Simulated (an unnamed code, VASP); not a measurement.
Two plane-wave programs on Tl

```
Tl
1.0
     5.54269    0.00000    0.00000
    -2.77135    4.80011    0.00000
     0.00000    0.00000    3.41202
Tl
3
Direct
  0.00000 0.00000 0.00000
  0.33333 0.66667 0.50000
  0.66667 0.33333 0.50000
```

Alike in both runs: task single point; functional r2SCAN; k mesh 8 × 8 × 10; occupations fermi-dirac, width 0.1 eV; no spin polarisation.

```csv
,VASP,unnamed code
version,VASP 6.6.1,unnamed code
potentials or method,"VASP PAW PBE potentials, release 64 (Tl_d)","plane waves (500 eV) with PAW, scalar-relativistic"
plane-wave cutoff (eV),520,500
valence electrons in the cell,39,39
```

```csv
,VASP,unnamed code,unnamed code less VASP
pressure (GPa),0.3,0.3,+0.02
"traceless stress, the component that is largest in VASP (GPa)",-0.67,-0.66,+0.006
```

VASP's potentials were made for PBE, not for r2SCAN.

Neither program's run includes spin-orbit coupling.

Cost of the runs:

|  | VASP | unnamed code |
| --- | --- | --- |
| wall time | not given | 28 s |
| run on | 1 core | 1 thread |
| processor | Intel Xeon 8481C | Intel Xeon Platinum 8259CL (Skylake/Cascade Lake) |
| launch command | `mpirun -np 1 vasp_std > vasp.out` | `dft run input.yaml --threads 1 --pin off --max-ram 3584MiB --backend cpu --events-out ev --progress --plain --runs-dir out` |

Each run was timed once on a shared host, so it is rough. A time includes anything else that the run computed. The unnamed code was a development build. These times show the scale of the cost.
